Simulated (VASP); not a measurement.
# NaH13O7 in VASP: single point with r2SCAN

Aim: the single point of NaH13O7 with r2SCAN.

Everything below comes from runs of VASP 6.6.1. Logs are shortened: lines on timing, memory, paths and dates and some standing lists are left out, and cuts for length are marked.

## Step 1: The cell of the first run

The cell holds a disordered packing, 21 atoms: a = 6.628 Å, b = 6.628 Å, c = 6.628 Å, α = 90.00°, β = 90.00°, γ = 90.00°.

## Step 2: Single point, r2SCAN

POSCAR

```
NaH13O7
1.0
    6.6282230000      0.0000000000      0.0000000000
    0.0000000000      6.6282230000      0.0000000000
    0.0000000000      0.0000000000      6.6282230000
O H Na
7 13 1
Direct
    0.7355666821     -0.0175914419      0.5257970349
    0.6828979653      0.2561621720      0.8679400195
    0.3586632496      0.7744307939      0.8208836667
    0.0444161278      0.1634072963      0.3185770907
    0.4770207641      0.7296676651      0.2459482730
    0.9931017710      0.6361433524      0.6922368182
    0.2717621299      0.4756629341      0.4350034693
    0.8306600427      0.0600311728      0.4343999893
    0.6570841084     -0.1038438206      0.4398313092
    0.7779309779      0.2085325132      0.9727343211
    0.6940170842      0.1701059243      0.7437136620
    0.3373754926      0.8378112806      0.6948770432
    0.2489505860      0.6801370443      0.8388371966
    0.1412294064      0.0613437418      0.3461863006
    0.1264290595      0.2834243809      0.3641247435
    0.4021439834      0.8090252848      0.1543852704
    0.3869815484      0.6360075694      0.3284289017
    1.0884516106      0.5750862637      0.5910030486
    0.9480821632      0.7625271509      0.6196230875
    0.3900442094      0.4496680332      0.5129127369
    0.6301689005      0.6141163325      0.9055669974
```

INCAR.step1

```
  ALGO = Normal
  EDIFF = 1E-5
  ENCUT = 930
  GGA = PE
  GGA_COMPAT = F
  ISMEAR = -1
  LASPH = T
  LCHARG = F
  LREAL = Auto
  LWAVE = T
  NBANDS = 48
  NELM = 120
  PREC = Accurate
  SIGMA = 0.05
```

INCAR.step2

```
  ALGO = Normal
  EDIFF = 1E-6
  ENCUT = 930
  GGA_COMPAT = F
  ISIF = 2
  ISMEAR = -1
  ISTART = 1
  LASPH = T
  LCHARG = F
  LMIXTAU = T
  LREAL = Auto
  LWAVE = F
  METAGGA = R2SCAN
  NBANDS = 48
  NELM = 120
  PREC = Accurate
  SIGMA = 0.05
```

KPOINTS

```
k-points
0
Gamma
  1 1 1
```

Potentials or basis: VASP PAW PBE potentials, release 64 (O, H, Na_sv).

Command:

```
$ cat potpaw_PBE.64/O/POTCAR potpaw_PBE.64/H/POTCAR potpaw_PBE.64/Na_sv/POTCAR > POTCAR
$ cp INCAR.step1 INCAR
$ mpirun -np 1 vasp_gam > vasp.out
$ cp INCAR.step2 INCAR
$ mpirun -np 1 vasp_gam > vasp.out
```

OUTCAR:

```text
EDIFF = 1E-6
   ENCUT = 930
   ISIF = 2
   ISMEAR = -1
   ISTART = 1
   LASPH = T
   LREAL = Auto
   METAGGA = R2SCAN
   NELM = 120
   PREC = Accurate

 ion  position               nearest neighbor table
   1  0.736  0.982  0.526-   9 0.96   8 1.01
   2  0.683  0.256  0.868-  10 0.99  11 1.00
   3  0.359  0.774  0.821-  12 0.95  13 0.97
   4  0.044  0.163  0.319-  14 0.95  15 1.01
   5  0.477  0.730  0.246-  16 0.94  17 1.02
   6  0.993  0.636  0.692-  18 1.01  19 1.01
   7  0.272  0.476  0.435-  20 0.95
   8  0.831  0.060  0.434-   1 1.01
   9  0.657  0.896  0.440-   1 0.96
  10  0.778  0.209  0.973-   2 0.99
  11  0.694  0.170  0.744-   2 1.00
  12  0.337  0.838  0.695-   3 0.95
  13  0.249  0.680  0.839-   3 0.97
  14  0.141  0.061  0.346-   4 0.95
  15  0.126  0.283  0.364-   4 1.01
  16  0.402  0.809  0.154-   5 0.94
  17  0.387  0.636  0.328-   5 1.02
  18  0.088  0.575  0.591-   6 1.01
  19  0.948  0.763  0.620-   6 1.01
  20  0.390  0.450  0.513-   7 0.95
  21  0.630  0.614  0.906-

  LATTYP: Found a simple cubic cell.
 ALAT       =     6.6282230000

  Lattice vectors:

 A1 = (   6.6282230000,   0.0000000000,   0.0000000000)
 A2 = (   0.0000000000,   6.6282230000,   0.0000000000)
 A3 = (   0.0000000000,   0.0000000000,   6.6282230000)

Analysis of symmetry for initial positions (statically):
=====================================================================
 Subroutine PRICEL returns:
 Original cell was already a primitive cell.

 Routine SETGRP: Setting up the symmetry group for a
 simple cubic supercell.

 Subroutine GETGRP returns: Found  1 space group operations
 (whereof  1 operations were pure point group operations)
 out of a pool of 48 trial point group operations.

The static configuration has the point symmetry C_1 .

Analysis of symmetry for dynamics (positions and initial velocities):
=====================================================================
 Subroutine PRICEL returns:
 Original cell was already a primitive cell.

 Routine SETGRP: Setting up the symmetry group for a
 simple cubic supercell.

 Subroutine GETGRP returns: Found  1 space group operations
 (whereof  1 operations were pure point group operations)
 out of a pool of 48 trial point group operations.

The dynamic configuration has the point symmetry C_1 .

 Subroutine INISYM returns: Found  1 space group operations
 (whereof  1 operations are pure point group operations),
 and found     1 'primitive' translations

----------------------------------------------------------------------------------------

                                     Primitive cell

  volume of cell :     291.2000

  direct lattice vectors                    reciprocal lattice vectors
     6.628223000  0.000000000  0.000000000     0.150869999  0.000000000  0.000000000
     0.000000000  6.628223000  0.000000000     0.000000000  0.150869999  0.000000000
     0.000000000  0.000000000  6.628223000     0.000000000  0.000000000  0.150869999

  length of vectors
     6.628223000  6.628223000  6.628223000     0.150869999  0.150869999  0.150869999

  position of ions in fractional coordinates (direct lattice)
     0.735566682  0.982408558  0.525797035
     0.682897965  0.256162172  0.867940019
     0.358663250  0.774430794  0.820883667
     0.044416128  0.163407296  0.318577091
     0.477020764  0.729667665  0.245948273
     0.993101771  0.636143352  0.692236818
[... 13 lines left out ...]
     0.390044209  0.449668033  0.512912737
     0.630168901  0.614116332  0.905566997

  ion indices of the primitive-cell ions
   primitive index   ion index
                 1           1
                 2           2
                 3           3
                 4           4
                 5           5
                 6           6
[... 13 lines left out ...]
                20          20
                21          21

----------------------------------------------------------------------------------------

 KPOINTS: k-points

Automatic generation of k-mesh.
 Grid dimensions read from file:
 generate k-points for:    1    1    1

 Generating k-lattice:

  Cartesian coordinates                     Fractional coordinates (reciprocal lattice)
     0.150869999  0.000000000  0.000000000     1.000000000  0.000000000  0.000000000
     0.000000000  0.150869999  0.000000000     0.000000000  1.000000000  0.000000000
     0.000000000  0.000000000  0.150869999     0.000000000  0.000000000  1.000000000

  Length of vectors
     0.150869999  0.150869999  0.150869999

  Shift w.r.t. Gamma in fractional coordinates (k-lattice)
     0.000000000  0.000000000  0.000000000

 Subroutine IBZKPT returns following result:
 ===========================================

 Found      1 irreducible k-points:

 Following reciprocal coordinates:
            Coordinates               Weight
  0.000000  0.000000  0.000000      1.000000
   k-points           NKPTS =      1   k-points in BZ     NKDIM =      1   number of bands    NBANDS=     48
   number of dos      NEDOS =    301   number of ions     NIONS =     21
   total plane-waves  NPLWV = 343000
   dimension x,y,z NGX =    70 NGY =   70 NGZ =   70
   dimension x,y,z NGXF=   140 NGYF=  140 NGZF=  140
   ions per type =               7  13   1
   NGX,Y,Z   is equivalent  to a cutoff of  17.56, 17.56, 17.56 a.u.
   NGXF,Y,Z  is equivalent  to a cutoff of  35.11, 35.11, 35.11 a.u.
 SYSTEM =  unknown system
   PREC   = accura    normal or accurate (medium, high low for compatibility)
   ISTART =      1    job   : 0-new  1-cont  2-samecut
   ICHARG =      0    charge: 1-file 2-atom 10-const
   ISPIN  =      1    spin polarized calculation?
   LNONCOLLINEAR =      F non collinear calculations
   LSORBIT =      F    spin-orbit coupling
   LASPH  =      T    aspherical Exc in radial PAW
   ENCUT  =  930.0 eV  68.35 Ry    8.27 a.u.  16.48 16.48 16.48*2*pi/ulx,y,z
   NELM   =    120;   NELMIN=  2; NELMDL=  0     # of ELM steps
   EDIFF  = 0.1E-05   stopping-criterion for ELM
   LREAL  =      T    real-space projection
   EDIFFG = 0.1E-04   stopping-criterion for IOM
   NSW    =      0    number of steps for IOM
[... 5 lines left out ...]
   TEBEG  =    0.0;   TEEND  =   0.0 temperature during run
   PSTRESS=    0.0 pullay stress
   NELECT =      64.0000    total number of electrons
   NUPDOWN=      -1.0000    fix difference up-down
   EMIN   =  10.00;   EMAX   =-10.00  energy-range for DOS
   EFERMI =   0.00;   METHOD = LEGACY
   ISMEAR =    -1;   SIGMA  =   0.05  broadening in eV -4-tet -1-fermi 0-gaus
   EFERMI_NEDOS =   21; number of points for ismear=-14 and -15
   IALGO  =     38    algorithm
   IMIX   =      4    mixing-type and parameters
     AMIX     =   0.40;   BMIX     =  1.00
     AMIX_MAG =   1.60;   BMIX_MAG =  1.00
  volume/ion in A,a.u.               =      13.87        93.58
  Fermi-wavevector in a.u.,A,eV,Ry     =   0.987956  1.866967 13.280069  0.976058
  Thomas-Fermi vector in A             =   2.119448
   LORBIT       =      0    0 simple, 1 ext, 2 COOP (PROOUT), +10 PAW based schemes
   METAGGA = R2SCAN    functional components
   LHFCALC =     F    Hartree Fock is set to
   AEXX    =    0.0000 exact exchange contribution
   IVDW    =     0    specifies the selected vdW correction
   LEPSILON=     F    determine dielectric tensor
   LRPA    =     F    only Hartree local field effects (RPA)
 non-spin polarized calculation
  energy-cutoff  :      930.00
  volume of cell :      291.20
 maximum number of plane-waves:      9403
 NGX is ok and might be reduce to    70

 number of electron      64.0000006 magnetization

 Free energy of the ion-electron system (eV)
  ---------------------------------------------------
  ext. energy  EPLUGINS =         0.00000000
  ---------------------------------------------------
  free energy    TOTEN  =      -111.24171284 eV

  energy without entropy =     -111.24171284  energy(sigma->0) =     -111.24171284

 E-fermi :  -2.1101     XC(G=0):  -5.9213

 val. band max:       -3.5088562849   @ k =   0.0000   0.0000   0.0000
 cond. band min:       0.4030193081   @ k =   0.0000   0.0000   0.0000
 fundamental gap:      3.9118755930
 Fermi energy:        -2.1101332110

 k-point     1 :       0.0000    0.0000    0.0000
  band No.  band energies     occupation
      1     -55.9501      2.00000
      2     -26.4345      2.00000
      3     -26.3898      2.00000
      4     -26.3541      2.00000
      5     -24.8752      2.00000
      6     -24.1160      2.00000
[... 36 lines left out ...]
     43       6.4305      0.00000
     44       6.8069      0.00000
 [bands above 44 left out]

------------------------ aborting loop because EDIFF is reached ----------------------------------------

  FORCE on cell =-STRESS in cart. coord.  units (eV):
  Direction    XX          YY          ZZ          XY          YZ          ZX
  --------------------------------------------------------------------------------------
  -------------------------------------------------------------------------------------
  Total       -0.7760708     -1.6010315     -3.0611198     -0.3991711     -1.1027331      1.4615408
  in kB       -4.2699283     -8.8088481    -16.8422294     -2.1962326     -6.0672190      8.0413725
  external PRESSURE =      -9.9736686 kB  Pullay stress =       0.0000000 kB

 VOLUME and BASIS-vectors are now :
 -----------------------------------------------------------------------------
  energy-cutoff  :      930.00
  volume of cell :      291.20
      direct lattice vectors                 reciprocal lattice vectors
     6.628223000  0.000000000  0.000000000     0.150869999  0.000000000  0.000000000
     0.000000000  6.628223000  0.000000000     0.000000000  0.150869999  0.000000000
     0.000000000  0.000000000  6.628223000     0.000000000  0.000000000  0.150869999

 POSITION                                       TOTAL-FORCE (eV/Angst)
 -----------------------------------------------------------------------------------
      4.87550      6.51162      3.48510         1.132451      0.857287     -0.074752
      4.52640      1.69790      5.75290         0.433533     -0.496242     -0.072281
      2.37730      5.13310      5.44100         0.706275     -0.142209      1.090970
      0.29440      1.08310      2.11160        -0.237709      0.580430      0.091048
      3.16180      4.83640      1.63020         1.732239      0.128306      0.337111
      6.58250      4.21650      4.58830        -0.564503      1.444168     -1.064113
[... 13 lines left out ...]
      2.58530      2.98050      3.39970         0.263278     -0.569915      0.483167
      4.17690      4.07050      6.00230         0.685190     -0.474802      0.192298
 -----------------------------------------------------------------------------------
    total drift:                               -0.004414     -0.003058      0.001395

  FREE ENERGIE OF THE ION-ELECTRON SYSTEM (eV)
  ---------------------------------------------------
  free  energy   TOTEN  =      -111.2417128380 eV

  energy  without entropy=     -111.2417128380  energy(sigma->0) =     -111.24171284
```

Run time: 2.7 min. Hardware: 1 thread of AMD EPYC 9R45 (Zen 5), shared host; peak memory 0.74 GiB.

Results:

| Property | Result |
| --- | --- |
| Free energy | -111.2417 eV |
| Pressure | -1.0 GPa |
| Largest force | 1.881 eV/Å |

Forces on the atoms (eV/Å):
```
O    1.132  0.857 -0.075
O    0.434 -0.496 -0.072
O    0.706 -0.142  1.091
O   -0.238  0.580  0.091
O    1.732  0.128  0.337
O   -0.565  1.444 -1.064
O   -0.712  0.449 -0.021
H   -0.458 -0.446  0.710
H   -0.560 -0.356 -0.595
H   -0.618  0.114 -1.124
H    0.178  0.439  1.190
H   -0.321  0.323 -0.755
H   -0.672  0.185 -0.431
H    0.411 -0.911 -0.093
H   -0.114  0.460 -0.032
H   -0.814  0.570 -0.552
H   -0.753 -0.530 -0.264
H    0.089 -0.403  0.051
H    0.193 -1.221  0.933
H    0.263 -0.570  0.483
Na   0.685 -0.475  0.192
```

Stress tensor (GPa, compression positive):
```
-0.43 -0.22  0.80
-0.22 -0.88 -0.61
 0.80 -0.61 -1.68
```

Levels at points of the mesh, in eV from the Fermi level:
| k point | band 29 | band 30 | band 31 | band 32 | band 33 | band 34 | band 35 | band 36 |
| --- | --- | --- | --- | --- | --- | --- | --- | --- |
| (0.00, 0.00, 0.00) | -2.85 | -2.67 | -1.56 | -1.40 | 2.51 | 5.43 | 5.95 | 6.22 |

Caveat: the k points lie up to 0.95 Å⁻¹ apart, too coarse for converged energies, forces and pressures; the atoms stand as in a frame of molecular dynamics; the PAW data sets were made with another functional, which shifts forces and pressure a little.
